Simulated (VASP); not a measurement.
# CdS (I-4m2) in VASP: G0W0 quasiparticle levels with PBE

Aim: the G0W0 quasiparticle levels of CdS with PBE.

Everything below comes from runs of VASP 6.6.1. Logs are shortened: lines on timing, memory, paths and dates and some standing lists are left out, and cuts for length are marked.

**1. The cell of the first run**

It takes space group I-4m2 (No. 119, tetragonal). The conventional cell has a = 4.157 Å, b = 4.157 Å, c = 5.761 Å, α = 90.00°, β = 90.00°, γ = 90.00°. Cd (site symmetry -4m2) has 4 S at 2.53 Å within 3.3 Å. Within 3.3 Å of S (site symmetry -4m2) lie 4 Cd at 2.53 Å.

**2. G0W0 quasiparticle levels, PBE**

The input, POSCAR:

```
CdS
1.0
    0.0000000000      2.9392148365      2.9392148365
    2.8804305398      0.0000000000      2.9392148365
    2.8804305398      2.9392148365      0.0000000000
Cd S
1 1
Direct
    0.0000000000      0.0000000000      0.0000000000
    0.2500000000      0.2500000000      0.2500000000
```

The input, INCAR.step1:

```
PREC     = Accurate       # precision mode
ENCUT    = 500            # plane-wave cutoff, eV
EDIFF    = 1E-8           # SCF threshold, eV
ISMEAR   = 0              # smearing method
SIGMA    = 0.01           # smearing width, eV
LREAL    = F              # projectors in reciprocal space
LASPH    = T              # aspherical terms in the spheres
NELM     = 100            # most SCF steps
ALGO     = Normal         # electronic algorithm
LWAVE    = T              # write WAVECAR
LCHARG   = F              # write CHGCAR
GGA      = PE             # functional
```

The input, INCAR.step2:

```
PREC     = Accurate       # precision mode
ENCUT    = 500            # plane-wave cutoff, eV
EDIFF    = 1E-8           # SCF threshold, eV
ISMEAR   = 0              # smearing method
SIGMA    = 0.01           # smearing width, eV
LREAL    = F              # projectors in reciprocal space
LASPH    = T              # aspherical terms in the spheres
NELM     = 1              # most SCF steps
ALGO     = Exact          # electronic algorithm
LWAVE    = T              # write WAVECAR
LCHARG   = F              # write CHGCAR
GGA      = PE             # functional
NBANDS   = 216            # bands
LOPTICS  = T              # frequency-dependent dielectric function
ISTART   = 1
```

The input, INCAR.step3:

```
PREC     = Accurate       # precision mode
ENCUT    = 500            # plane-wave cutoff, eV
EDIFF    = 1E-8           # SCF threshold, eV
ISMEAR   = 0              # smearing method
SIGMA    = 0.01           # smearing width, eV
LREAL    = F              # projectors in reciprocal space
LASPH    = T              # aspherical terms in the spheres
ALGO     = EVGW0          # electronic algorithm
LWAVE    = F              # write WAVECAR
LCHARG   = F              # write CHGCAR
GGA      = PE             # functional
NELMGW   = 1            
NBANDS   = 216            # bands
ENCUTGW  = 150.0          # cutoff of the response function
NOMEGA   = 96             # frequency points
PRECFOCK = Fast         
ISTART   = 1            
NBANDSGW = 17           
OMEGAMAX = 30
```

The input, KPOINTS:

```
Automatic mesh
0
Gamma
  4 4 4
```

Potentials or basis: VASP PAW PBE potentials, release 64 (Cd_GW, S_GW).

The run is started by

```
cat potpaw_PBE.64/Cd_GW/POTCAR potpaw_PBE.64/S_GW/POTCAR > POTCAR
cp INCAR.step1 INCAR
mpirun -np 1 vasp_std > vasp.out
cp INCAR.step2 INCAR
mpirun -np 1 vasp_std > vasp.out
cp INCAR.step3 INCAR
mpirun -np 1 vasp_std > vasp.out
```

OUTCAR:

```text
PREC = Accurate
   ENCUT = 500
   EDIFF = 1E-8
   ISMEAR = 0
   LREAL = F
   LASPH = T
   GGA = PE
   NELMGW = 1
   ENCUTGW = 150.0
   PRECFOCK = Fast
   ISTART = 1

 ion  position               nearest neighbor table
   1  0.000  0.000  0.000-   2 2.53   2 2.53   2 2.53   2 2.53
   2  0.250  0.250  0.250-   1 2.53   1 2.53   1 2.53   1 2.53

  LATTYP: Found a body centered tetragonal cell.
 ALAT       =     4.1566774845
 C/A-ratio  =     1.3859292911

  Lattice vectors:

 A1 = (  -2.8804305398,   0.0000000000,  -2.9392148365)
 A2 = (  -2.8804305398,   0.0000000000,   2.9392148365)
 A3 = (   2.8804305398,   2.9392148365,   0.0000000000)

Analysis of symmetry for initial positions (statically):
=====================================================================
 Subroutine PRICEL returns:
 Original cell was already a primitive cell.

 Routine SETGRP: Setting up the symmetry group for a
 body centered tetragonal supercell.

 Subroutine GETGRP returns: Found  8 space group operations
 (whereof  8 operations were pure point group operations)
 out of a pool of 16 trial point group operations.

The static configuration has the point symmetry D_2d.

Analysis of symmetry for dynamics (positions and initial velocities):
=====================================================================
 Subroutine PRICEL returns:
 Original cell was already a primitive cell.

 Routine SETGRP: Setting up the symmetry group for a
 body centered tetragonal supercell.

 Subroutine GETGRP returns: Found  8 space group operations
 (whereof  8 operations were pure point group operations)
 out of a pool of 16 trial point group operations.

The dynamic configuration has the point symmetry D_2d.

 Subroutine INISYM returns: Found  8 space group operations
 (whereof  8 operations are pure point group operations),
 and found     1 'primitive' translations

----------------------------------------------------------------------------------------

                                     Primitive cell

  volume of cell :      49.7680

  direct lattice vectors                    reciprocal lattice vectors
     0.000000000  2.939214837  2.939214837    -0.173585161  0.170113458  0.170113458
     2.880430540  0.000000000  2.939214837     0.173585161 -0.170113458  0.170113458
     2.880430540  2.939214837  0.000000000     0.173585161  0.170113458 -0.170113458

  length of vectors
     4.156677485  4.115320638  4.115320638     0.296663084  0.296663084  0.296663084

  position of ions in fractional coordinates (direct lattice)
     0.000000000  0.000000000  0.000000000
     0.250000000  0.250000000  0.250000000

  ion indices of the primitive-cell ions
   primitive index   ion index
                 1           1
                 2           2

----------------------------------------------------------------------------------------

 KPOINTS: Automatic mesh

Automatic generation of k-mesh.
 Grid dimensions read from file:
 generate k-points for:    4    4    4

 Generating k-lattice:

  Cartesian coordinates                     Fractional coordinates (reciprocal lattice)
    -0.043396290  0.042528365  0.042528365     0.250000000  0.000000000  0.000000000
     0.043396290 -0.042528365  0.042528365     0.000000000  0.250000000 -0.000000000
     0.043396290  0.042528365 -0.042528365     0.000000000 -0.000000000  0.250000000

  Length of vectors
     0.074165771  0.074165771  0.074165771

  Shift w.r.t. Gamma in fractional coordinates (k-lattice)
     0.000000000  0.000000000  0.000000000

 Subroutine IBZKPT returns following result:
 ===========================================

 Found     13 irreducible k-points:

 Following reciprocal coordinates:
            Coordinates               Weight
  0.000000  0.000000  0.000000      1.000000
  0.250000  0.000000  0.000000      8.000000
  0.500000  0.000000  0.000000      4.000000
  0.250000  0.250000  0.000000      4.000000
  0.500000  0.250000  0.000000     16.000000
 -0.250000  0.250000  0.000000      8.000000
  0.500000  0.500000  0.000000      2.000000
  0.000000  0.250000  0.250000      2.000000
  0.500000  0.250000  0.250000      4.000000
 -0.250000  0.250000  0.250000      8.000000
 -0.250000  0.500000  0.250000      4.000000
  0.500000 -0.250000  0.250000      2.000000
  0.000000  0.500000  0.500000      1.000000
   k-points           NKPTS =     13   k-points in BZ     NKDIM =     64   number of bands    NBANDS=    216
   number of dos      NEDOS =    301   number of ions     NIONS =      2
   total plane-waves  NPLWV =  27000
   dimension x,y,z NGX =    30 NGY =   30 NGZ =   30
   dimension x,y,z NGXF=    60 NGYF=   60 NGZF=   60
   ions per type =               1   1
   NGX,Y,Z   is equivalent  to a cutoff of  12.00, 12.12, 12.12 a.u.
   NGXF,Y,Z  is equivalent  to a cutoff of  24.00, 24.24, 24.24 a.u.
 SYSTEM =  unknown system
   PREC   = accura    normal or accurate (medium, high low for compatibility)
   ISTART =      1    job   : 0-new  1-cont  2-samecut
   ICHARG =      0    charge: 1-file 2-atom 10-const
   ISPIN  =      1    spin polarized calculation?
   LNONCOLLINEAR =      F non collinear calculations
   LSORBIT =      F    spin-orbit coupling
   LASPH  =      T    aspherical Exc in radial PAW
   ENCUT  =  500.0 eV  36.75 Ry    6.06 a.u.   7.58  7.50  7.50*2*pi/ulx,y,z
   NELM   =     60;   NELMIN=  2; NELMDL=  0     # of ELM steps
   EDIFF  = 0.1E-07   stopping-criterion for ELM
   LREAL  =      F    real-space projection
   EDIFFG = 0.1E-06   stopping-criterion for IOM
   NSW    =      0    number of steps for IOM
   IBRION =     -1    ionic relax: 0-MD 1-quasi-New 2-CG
   NFREE  =      0    steps in history (QN), initial steepest desc. (CG)
   ISIF   =      0    stress and relaxation
   ISYM   =      3    0-nonsym 1-usesym 2-fastsym
   POTIM  = 0.5000    time-step for ionic-motion
   TEBEG  =    0.0;   TEEND  =   0.0 temperature during run
   PSTRESS=    0.0 pullay stress
   NELECT =      18.0000    total number of electrons
   NUPDOWN=      -1.0000    fix difference up-down
   EMIN   =  10.00;   EMAX   =-10.00  energy-range for DOS
   EFERMI =   0.00;   METHOD = LEGACY
   ISMEAR =     0;   SIGMA  =   0.01  broadening in eV -4-tet -1-fermi 0-gaus
   EFERMI_NEDOS =   21; number of points for ismear=-14 and -15
   IALGO  =     38    algorithm
   IMIX   =      4    mixing-type and parameters
     AMIX     =   0.40;   BMIX     =  1.00
     AMIX_MAG =   1.60;   BMIX_MAG =  1.00
  volume/ion in A,a.u.               =      24.88       167.93
  Fermi-wavevector in a.u.,A,eV,Ry     =   1.166404  2.204184 18.510701  1.360498
  Thomas-Fermi vector in A             =   2.302918
   LORBIT       =      0    0 simple, 1 ext, 2 COOP (PROOUT), +10 PAW based schemes
   GGA     = PE    functional components
   LHFCALC =     T    Hartree Fock is set to
   PRECFOCK=fast      Normal, Fast or Accurate (Low or Medium for compatibility)
   ENCUT4O =  -1.0   cutoff for four orbital integrals eV
   NKREDX  =     1    reduce k-point grid by
   NKREDY  =     1    reduce k-point grid by
   NKREDZ  =     1    reduce k-point grid by
   AEXX    =    1.0000 exact exchange contribution
   HFSCREEN=    0.0000 screening length (either q_TF or 0.3 A-1)
   HFSCREENC=   0.0000 screening length for correlation (either q_TF or 0.3 A-1)
   ENCUTFOCK=  -1.0 apply spherical cutoff to Coloumb kernel
   IVDW    =     0    specifies the selected vdW correction
   LEPSILON=     F    determine dielectric tensor
   LRPA    =     F    only Hartree local field effects (RPA)
   LRPAFORCE           =     F    calculate RPA forces
   ENCUTGW             = 150.0    cutoff for response function in eV
   ENCUTGWSOFT         = 120.0    soft cutoff for Coulomb kernel in GW response function in eV
   ENCUTLF             =  -1.0    cutoff for local field effects
   NELMGW              =     1    number of iterations in solving QP/BSE equation
   NELMHF              =     1    number of iterations in the inner HF iteration
   NKREDLFX            =     1    NKREDLFY  =   1   NKREDLFZ  =   1
 non-spin polarized calculation
 Gauss-broadening in eV      SIGMA  =   0.01
  energy-cutoff  :      500.00
  volume of cell :       49.77
 maximum number of plane-waves:      1278
  NGX = 18; NGY = 18; NGZ = 18
   NGX = 15   NGY = 15   NGZ = 15
 maximum number of plane-waves:       218
 NGX is ok and might be reduce to    18

 QP shifts <psi_nk| G(iteration)W_0 |psi_nk>: iteration 1
 for sc-GW calculations column KS-energies equals QP-energies in previous step
 and V_xc(KS)=  KS-energies - (<T + V_ion + V_H > + <T+V_H+V_ion>^1  + <V_x>^1)

 k-point   1 :       0.0000    0.0000    0.0000
  band No.  KS-energies  QP-energies   sigma(KS)   V_xc(KS)     V^pw_x(r,r')   Z            occupation Imag(sigma)

      1      -9.7025     -10.1712     -13.7619     -12.9983     -20.9133       0.6137       2.0000       1.1060
      2      -5.0948      -6.9525     -17.8246     -15.1634     -22.9084       0.6981       2.0000       0.2104
      3      -5.0948      -6.9525     -17.8246     -15.1634     -22.9084       0.6981       2.0000       0.2104
      4      -5.0829      -6.9400     -17.8359     -15.1762     -22.9271       0.6983       2.0000       0.2127
      5      -4.6221      -6.6109     -18.2985     -15.4905     -23.2326       0.7082       2.0000       0.1478
      6      -4.6142      -6.6057     -18.3173     -15.5047     -23.2490       0.7081       2.0000       0.1471
[... 9 lines left out ...]
     16      14.1714      14.4554      -9.5580      -9.9383      -4.2367       0.7466       0.0000      -0.3407
     17      15.7714      15.6381      -7.4002      -7.2246      -2.1299       0.7590       0.0000      -0.4365

 k-point   2 :       0.2500    0.0000    0.0000
  band No.  KS-energies  QP-energies   sigma(KS)   V_xc(KS)     V^pw_x(r,r')   Z            occupation Imag(sigma)

      1      -9.4898      -9.9935     -14.0656     -13.2660     -21.1299       0.6300       2.0000       1.0838
      2      -5.0253      -6.8948     -17.8952     -15.2212     -22.9672       0.6992       2.0000       0.2064
      3      -5.0158      -6.8861     -17.9072     -15.2336     -22.9840       0.6995       2.0000       0.2074
      4      -4.8457      -6.6781     -17.6141     -15.0038     -22.6193       0.7020       2.0000       0.2205
      5      -4.6137      -6.6067     -18.3069     -15.4987     -23.2461       0.7097       2.0000       0.1492
      6      -4.6137      -6.6067     -18.3069     -15.4987     -23.2461       0.7097       2.0000       0.1492
[... 9 lines left out ...]
     16      13.9467      13.7898      -7.3041      -7.0988      -2.1882       0.7642       0.0000      -0.3634
     17      17.6021      17.6761      -8.4487      -8.5448      -2.6545       0.7695       0.0000      -0.6623

 k-point   3 :       0.5000    0.0000    0.0000
  band No.  KS-energies  QP-energies   sigma(KS)   V_xc(KS)     V^pw_x(r,r')   Z            occupation Imag(sigma)
[... 190 lines left out ...]
      1      -9.1507      -9.7133     -14.6273     -13.7603     -21.5708       0.6490       2.0000       1.0218
      2      -4.8684      -6.7610     -17.8970     -15.2079     -22.9092       0.7038       2.0000       0.1996
      3      -4.8317      -6.7671     -18.1509     -15.4101     -23.1935       0.7061       2.0000       0.1882
      4      -4.6575      -6.6349     -18.2883     -15.4979     -23.2653       0.7086       2.0000       0.1639
      5      -4.6081      -6.5908     -18.2610     -15.4635     -23.2024       0.7087       2.0000       0.1537
      6      -3.9991      -5.8452     -18.2651     -15.6650     -23.2020       0.7100       2.0000       0.1878
[... 9 lines left out ...]
     16      15.7075      15.8427      -9.1139      -9.2931      -3.5773       0.7542       0.0000      -0.5036
     17      15.7229      16.1780     -10.0864     -10.6951      -4.2947       0.7478       0.0000      -0.4929

 k-point  13 :       0.0000    0.5000    0.5000
  band No.  KS-energies  QP-energies   sigma(KS)   V_xc(KS)     V^pw_x(r,r')   Z            occupation Imag(sigma)

      1      -9.1398      -9.7115     -14.6551     -13.7786     -21.5875       0.6523       2.0000       1.0252
      2      -4.8870      -6.7916     -17.6576     -14.9556     -22.5911       0.7049       2.0000       0.1915
      3      -4.7466      -6.6735     -18.2565     -15.5251     -23.3011       0.7055       2.0000       0.1894
      4      -4.7466      -6.6735     -18.2565     -15.5251     -23.3011       0.7055       2.0000       0.1894
      5      -4.5295      -6.5351     -18.4101     -15.5927     -23.3591       0.7118       2.0000       0.1465
      6      -4.1465      -5.9715     -17.9339     -15.3574     -22.8634       0.7083       2.0000       0.1971
[... 9 lines left out ...]
     16      15.8321      16.2463     -10.3525     -10.9062      -4.6872       0.7480       0.0000      -0.4797
     17      15.8321      16.2463     -10.3525     -10.9062      -4.6872       0.7480       0.0000      -0.4797
```

It took 25 min on 1 thread of Intel Xeon 8259CL, shared host; peak memory 0.7 GiB.

Results:

- Quasiparticle gap: 1.91 eV
- Least direct quasiparticle gap: 1.91 eV
- Band gap of the starting levels on the mesh: 1.09 eV
- Least direct gap of the starting levels on the mesh: 1.09 eV

Caveat: the k points lie up to 0.47 Å⁻¹ apart; bands, screening cutoff and mesh are small and nothing is extrapolated, so the quasiparticle values aren't converged; the structure was generated, so it needn't be the stable form of CdS.
